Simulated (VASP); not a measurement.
# Li15CdH15 (a cell with a defect) in VASP: single point with PBE

Aim: the single point of Li15CdH15 (a cell with a defect) with PBE.

Everything below comes from runs of VASP 6.6.1. Logs are shortened: lines on timing, memory, paths and dates and some standing lists are left out, and cuts for length are marked.

## 1. The cell of the first run

The cell holds a defect, 31 atoms: a = 7.960 Å, b = 7.960 Å, c = 3.980 Å, α = 90.00°, β = 90.00°, γ = 90.00°.

## 2. Single point, PBE

INCAR reads:

```
SYSTEM = Li15CdH15
  PREC = Accurate
  ENCUT = 650
  EDIFF = 1E-6
  ISMEAR = -1
  SIGMA = 0.05
  LREAL = Auto
  LASPH = .TRUE.
  NELM = 120
  ALGO = Normal
  ISIF = 2
  LWAVE = .FALSE.
  LCHARG = .FALSE.
  GGA = PE
  NBANDS = 57
  GGA_COMPAT = .FALSE.
```

KPOINTS reads:

```
Automatic mesh
0
Gamma
  1 1 1
  0.5 0.5 0.5
```

POSCAR reads:

```
Li15CdH15
1.0
    7.9599380000      0.0000000000      0.0000000000
    0.0000000000      7.9599380000      0.0000000000
    0.0000000000      0.0000000000      3.9799690000
H Li Cd
15 15 1
Direct
    0.2488370000      0.0047960000      0.9822480000
    0.7414820000      0.9973800000      0.0283300000
    0.7628790000      0.5174730000      0.9785070000
    0.0211380000      0.2530390000      0.0022370000
    0.0150560000      0.7447560000      0.0625850000
    0.4947790000      0.2239970000      0.9875300000
    0.4907170000      0.7544140000      0.0038880000
    0.0123850000      0.9954100000      0.5486220000
    0.0181070000      0.4967980000      0.4633340000
    0.4945600000      0.0129760000      0.4996630000
    0.4734480000      0.5042470000      0.5020310000
    0.2507790000      0.2261050000      0.4978230000
    0.2511010000      0.7648910000      0.4715090000
    0.7261610000      0.2567560000      0.4868880000
    0.7709310000      0.7641340000      0.4655580000
    0.9879590000      0.0020070000      0.9992960000
    0.0140860000      0.4803010000      0.9939870000
    0.4870720000      0.0202060000      0.0284750000
    0.2345390000      0.2536720000      0.0140190000
    0.2630860000      0.7546460000      0.0147650000
    0.7443110000      0.2707830000      0.9926250000
    0.7720260000      0.7302960000      0.0136530000
    0.2415390000      0.9976300000      0.5232210000
    0.2381860000      0.5004420000      0.5229570000
    0.7319200000      0.9894270000      0.4677510000
    0.7592810000      0.4965740000      0.5113160000
    0.9977150000      0.2399210000      0.5103430000
    0.0000430000      0.7452710000      0.4836130000
    0.4947580000      0.2749920000      0.4798850000
    0.4989450000      0.7438510000      0.5282800000
    0.4875940000      0.5002200000      0.9689580000
```

Potentials or basis: VASP PAW PBE potentials, release 64 (H, Li_sv, Cd).

Started as:

```
cat potpaw_PBE.64/H/POTCAR potpaw_PBE.64/Li_sv/POTCAR potpaw_PBE.64/Cd/POTCAR > POTCAR
mpirun -np 1 vasp_std > vasp.out
```

OUTCAR:

```text
SYSTEM = Li15CdH15
   PREC = Accurate
   ENCUT = 650
   EDIFF = 1E-6
   ISMEAR = -1
   LREAL = Auto
   LASPH = .TRUE.
   NELM = 120
   ISIF = 2
   GGA = PE

 ion  position               nearest neighbor table
   1  0.249  0.005  0.982-
   2  0.741  0.997  0.028-
   3  0.763  0.517  0.979-  22 1.70  31 2.20
   4  0.021  0.253  0.002-  19 1.70
   5  0.015  0.745  0.063-  28 1.68
   6  0.495  0.224  0.988-  18 1.63  31 2.20
   7  0.491  0.754  0.004-  31 2.03
   8  0.012  0.995  0.549-
   9  0.018  0.497  0.463-
  10  0.495  0.013  0.500-
  11  0.473  0.504  0.502-  31 1.86  31 2.12
  12  0.251  0.226  0.498-
  13  0.251  0.765  0.472-
  14  0.726  0.257  0.487-
  15  0.771  0.764  0.466-
  16  0.988  0.002  0.999-
  17  0.014  0.480  0.994-  19 2.52  24 2.59
  18  0.487  0.020  0.028-   6 1.63
  19  0.235  0.254  0.014-   4 1.70  17 2.52  31 2.82
  20  0.263  0.755  0.015-  31 2.71
  21  0.744  0.271  0.993-  31 2.74
  22  0.772  0.730  0.014-   3 1.70  31 2.92
  23  0.242  0.998  0.523-
  24  0.238  0.500  0.523-  17 2.59  31 2.66  31 2.97
  25  0.732  0.989  0.468-
  26  0.759  0.497  0.511-  31 2.83  31 3.06
  27  0.998  0.240  0.510-
  28  0.000  0.745  0.484-   5 1.68
  29  0.495  0.275  0.480-  31 2.65  31 2.71
  30  0.499  0.744  0.528-  31 2.62  31 2.95
  31  0.488  0.500  0.969-  11 1.86   7 2.03  11 2.12   3 2.20   6 2.20  30 2.62  29 2.65  24 2.66
                            20 2.71  29 2.71  21 2.74  19 2.82  26 2.83  22 2.92  30 2.95  24 2.97

  LATTYP: Found a simple tetragonal cell.
 ALAT       =     7.9599380000
 C/A-ratio  =     0.5000000000

  Lattice vectors:

 A1 = (   7.9599380000,   0.0000000000,   0.0000000000)
 A2 = (   0.0000000000,   7.9599380000,   0.0000000000)
 A3 = (   0.0000000000,   0.0000000000,   3.9799690000)

Analysis of symmetry for initial positions (statically):
=====================================================================
 Subroutine PRICEL returns:
 Original cell was already a primitive cell.

 Routine SETGRP: Setting up the symmetry group for a
 simple tetragonal supercell.

 Subroutine GETGRP returns: Found  1 space group operations
 (whereof  1 operations were pure point group operations)
 out of a pool of 16 trial point group operations.

The static configuration has the point symmetry C_1 .

Analysis of symmetry for dynamics (positions and initial velocities):
=====================================================================
 Subroutine PRICEL returns:
 Original cell was already a primitive cell.

 Routine SETGRP: Setting up the symmetry group for a
 simple tetragonal supercell.

 Subroutine GETGRP returns: Found  1 space group operations
 (whereof  1 operations were pure point group operations)
 out of a pool of 16 trial point group operations.

The dynamic configuration has the point symmetry C_1 .

 Subroutine INISYM returns: Found  1 space group operations
 (whereof  1 operations are pure point group operations),
 and found     1 'primitive' translations

----------------------------------------------------------------------------------------

                                     Primitive cell

  volume of cell :     252.1733

  direct lattice vectors                    reciprocal lattice vectors
     7.959938000  0.000000000  0.000000000     0.125629119  0.000000000  0.000000000
     0.000000000  7.959938000  0.000000000     0.000000000  0.125629119  0.000000000
     0.000000000  0.000000000  3.979969000     0.000000000  0.000000000  0.251258238

  length of vectors
     7.959938000  7.959938000  3.979969000     0.125629119  0.125629119  0.251258238

  position of ions in fractional coordinates (direct lattice)
     0.248837000  0.004796000  0.982248000
     0.741482000  0.997380000  0.028330000
     0.762879000  0.517473000  0.978507000
     0.021138000  0.253039000  0.002237000
     0.015056000  0.744756000  0.062585000
     0.494779000  0.223997000  0.987530000
[... 23 lines left out ...]
     0.498945000  0.743851000  0.528280000
     0.487594000  0.500220000  0.968958000

  ion indices of the primitive-cell ions
   primitive index   ion index
                 1           1
                 2           2
                 3           3
                 4           4
                 5           5
                 6           6
[... 23 lines left out ...]
                30          30
                31          31

----------------------------------------------------------------------------------------

 KPOINTS: Automatic mesh

Automatic generation of k-mesh.
 Grid dimensions read from file:
 generate k-points for:    1    1    1

 Generating k-lattice:

  Cartesian coordinates                     Fractional coordinates (reciprocal lattice)
     0.125629119  0.000000000  0.000000000     1.000000000  0.000000000  0.000000000
     0.000000000  0.125629119  0.000000000     0.000000000  1.000000000  0.000000000
     0.000000000  0.000000000  0.251258238     0.000000000  0.000000000  1.000000000

  Length of vectors
     0.125629119  0.125629119  0.251258238

  Shift w.r.t. Gamma in fractional coordinates (k-lattice)
     0.500000000  0.500000000  0.500000000

 Subroutine IBZKPT returns following result:
 ===========================================

 Found      1 irreducible k-points:

 Following reciprocal coordinates:
            Coordinates               Weight
  0.500000  0.500000  0.500000      1.000000
   k-points           NKPTS =      1   k-points in BZ     NKDIM =      1   number of bands    NBANDS=     57
   number of dos      NEDOS =    301   number of ions     NIONS =     31
   total plane-waves  NPLWV = 176400
   dimension x,y,z NGX =    70 NGY =   70 NGZ =   36
   dimension x,y,z NGXF=   140 NGYF=  140 NGZF=   72
   ions per type =              15  15   1
   NGX,Y,Z   is equivalent  to a cutoff of  14.62, 14.62, 15.04 a.u.
   NGXF,Y,Z  is equivalent  to a cutoff of  29.24, 29.24, 30.07 a.u.
 SYSTEM =  Li15CdH15
   PREC   = accura    normal or accurate (medium, high low for compatibility)
   ISTART =      0    job   : 0-new  1-cont  2-samecut
   ICHARG =      2    charge: 1-file 2-atom 10-const
   ISPIN  =      1    spin polarized calculation?
   LNONCOLLINEAR =      F non collinear calculations
   LSORBIT =      F    spin-orbit coupling
   LASPH  =      T    aspherical Exc in radial PAW
   ENCUT  =  650.0 eV  47.77 Ry    6.91 a.u.  16.55 16.55  8.27*2*pi/ulx,y,z
   NELM   =    120;   NELMIN=  2; NELMDL= -5     # of ELM steps
   EDIFF  = 0.1E-05   stopping-criterion for ELM
   LREAL  =      T    real-space projection
   EDIFFG = 0.1E-04   stopping-criterion for IOM
   NSW    =      0    number of steps for IOM
   IBRION =     -1    ionic relax: 0-MD 1-quasi-New 2-CG
   NFREE  =      0    steps in history (QN), initial steepest desc. (CG)
   ISIF   =      2    stress and relaxation
   ISYM   =      2    0-nonsym 1-usesym 2-fastsym
   POTIM  = 0.5000    time-step for ionic-motion
   TEBEG  =    0.0;   TEEND  =   0.0 temperature during run
   PSTRESS=    0.0 pullay stress
   NELECT =      72.0000    total number of electrons
   NUPDOWN=      -1.0000    fix difference up-down
   EMIN   =  10.00;   EMAX   =-10.00  energy-range for DOS
   EFERMI =   0.00;   METHOD = LEGACY
   ISMEAR =    -1;   SIGMA  =   0.05  broadening in eV -4-tet -1-fermi 0-gaus
   EFERMI_NEDOS =   21; number of points for ismear=-14 and -15
   IALGO  =     38    algorithm
   IMIX   =      4    mixing-type and parameters
     AMIX     =   0.40;   BMIX     =  1.00
     AMIX_MAG =   1.60;   BMIX_MAG =  1.00
  volume/ion in A,a.u.               =       8.13        54.90
  Fermi-wavevector in a.u.,A,eV,Ry     =   1.078001  2.037127 15.811153  1.162087
  Thomas-Fermi vector in A             =   2.213928
   LORBIT       =      0    0 simple, 1 ext, 2 COOP (PROOUT), +10 PAW based schemes
   GGA     = PE    functional components
   LHFCALC =     F    Hartree Fock is set to
   AEXX    =    0.0000 exact exchange contribution
   IVDW    =     0    specifies the selected vdW correction
   LEPSILON=     F    determine dielectric tensor
   LRPA    =     F    only Hartree local field effects (RPA)
 non-spin polarized calculation
  energy-cutoff  :      650.00
  volume of cell :      252.17
 maximum number of plane-waves:      9544
 NGX is ok and might be reduce to    70

 number of electron      71.9999994 magnetization

 Free energy of the ion-electron system (eV)
  ---------------------------------------------------
  ext. energy  EPLUGINS =         0.00000000
  ---------------------------------------------------
  free energy    TOTEN  =       -95.53279326 eV

  energy without entropy =      -95.53279323  energy(sigma->0) =      -95.53279325

 E-fermi :   2.4112     XC(G=0):  -8.8724

 val. band max:        1.4636653324   @ k =   0.5000   0.5000   0.5000
 cond. band min:       3.3583946210   @ k =   0.5000   0.5000   0.5000
 fundamental gap:      1.8947292886
 Fermi energy:         2.4111729522

 k-point     1 :       0.5000    0.5000    0.5000
  band No.  band energies     occupation
      1     -44.8116      2.00000
      2     -44.5476      2.00000
      3     -44.2463      2.00000
      4     -44.1725      2.00000
      5     -44.1477      2.00000
      6     -44.0991      2.00000
[... 40 lines left out ...]
     47       7.5310      0.00000
     48       7.7348      0.00000
 [bands above 48 left out]

------------------------ aborting loop because EDIFF is reached ----------------------------------------

  FORCE on cell =-STRESS in cart. coord.  units (eV):
  Direction    XX          YY          ZZ          XY          YZ          ZX
  --------------------------------------------------------------------------------------
  -------------------------------------------------------------------------------------
  Total       -5.0903414      1.5575973     -2.7707868     -0.3784253     -0.0847388      0.2529548
  in kB      -32.3413712      9.8961602    -17.6041324     -2.4043166     -0.5383861      1.6071429
  external PRESSURE =     -13.3497812 kB  Pullay stress =       0.0000000 kB

 VOLUME and BASIS-vectors are now :
 -----------------------------------------------------------------------------
  energy-cutoff  :      650.00
  volume of cell :      252.17
      direct lattice vectors                 reciprocal lattice vectors
     7.959938000  0.000000000  0.000000000     0.125629119  0.000000000  0.000000000
     0.000000000  7.959938000  0.000000000     0.000000000  0.125629119  0.000000000
     0.000000000  0.000000000  3.979969000     0.000000000  0.000000000  0.251258238

 POSITION                                       TOTAL-FORCE (eV/Angst)
 -----------------------------------------------------------------------------------
      1.98073      0.03818      3.90932        -0.173144     -0.039333      0.377417
      5.90215      7.93908      0.11275         0.110090     -0.002761     -0.512080
      6.07247      4.11905      3.89443        -0.200698     -0.779129      0.144048
      0.16826      2.01417      0.00890        -0.907517     -0.158290     -0.010952
      0.11984      5.92821      0.24909        -0.254821      0.039528     -0.969473
      3.93841      1.78300      3.93034         0.584860      0.619449      0.055902
[... 23 lines left out ...]
      3.97157      5.92101      2.10254        -0.207787      0.645934     -0.523998
      3.88122      3.98172      3.85642        -1.729038      0.053750      1.373971
 -----------------------------------------------------------------------------------
    total drift:                                0.000489      0.001491      0.003101

  FREE ENERGIE OF THE ION-ELECTRON SYSTEM (eV)
  ---------------------------------------------------
  free  energy   TOTEN  =       -95.5327932585 eV

  energy  without entropy=      -95.5327932349  energy(sigma->0) =      -95.53279325
```

It took 72 s on 1 thread of Intel Xeon (Emerald Rapids), shared host; peak memory 0.4 GiB.

Results:

* Free energy: -95.5328 eV
* Pressure: -1.3 GPa
* Largest force: 2.209 eV/Å
* Band gap on the k mesh: 1.89 eV

Forces in eV/Å, atoms in the order of the input:
```
H   -0.173 -0.039  0.377
H    0.110 -0.003 -0.512
H   -0.201 -0.779  0.144
H   -0.908 -0.158 -0.011
H   -0.255  0.040 -0.969
H    0.585  0.619  0.056
H    0.715  0.594  0.111
H   -0.617  0.144 -0.528
H   -0.623 -0.229  0.387
H    0.071 -0.140  0.109
H    0.456  0.070 -0.684
H   -0.302  0.694  0.082
H    0.056 -0.407  0.478
H    0.550  0.227  0.092
H   -0.372 -0.766  0.460
Li   0.425 -0.206  0.264
Li   0.079  0.683  0.118
Li   0.234 -1.001 -0.408
Li   0.984 -0.439 -0.116
Li  -0.421  0.103 -0.157
Li  -0.073 -0.908  0.074
Li  -0.133  1.235 -0.248
Li   0.377  0.050 -0.309
Li   0.715  0.004 -0.500
Li   0.157  0.394  0.697
Li   0.079  0.298 -0.430
Li   0.324 -0.003 -0.153
Li   0.474  0.249  0.647
Li  -0.376 -1.024  0.080
Li  -0.208  0.646 -0.524
Cd  -1.729  0.054  1.374
```

Levels at points of the mesh, in eV from the valence-band top:
| k point | band 34 | band 35 | band 36 | band 37 | band 38 | band 39 |
| --- | --- | --- | --- | --- | --- | --- |
| (0.50, 0.50, 0.50) | -2.68 | -2.32 | 0.00 | 1.89 | 3.48 | 3.74 |

Caveat: the k points lie up to 1.58 Å⁻¹ apart, too coarse for converged energies, forces and pressures.
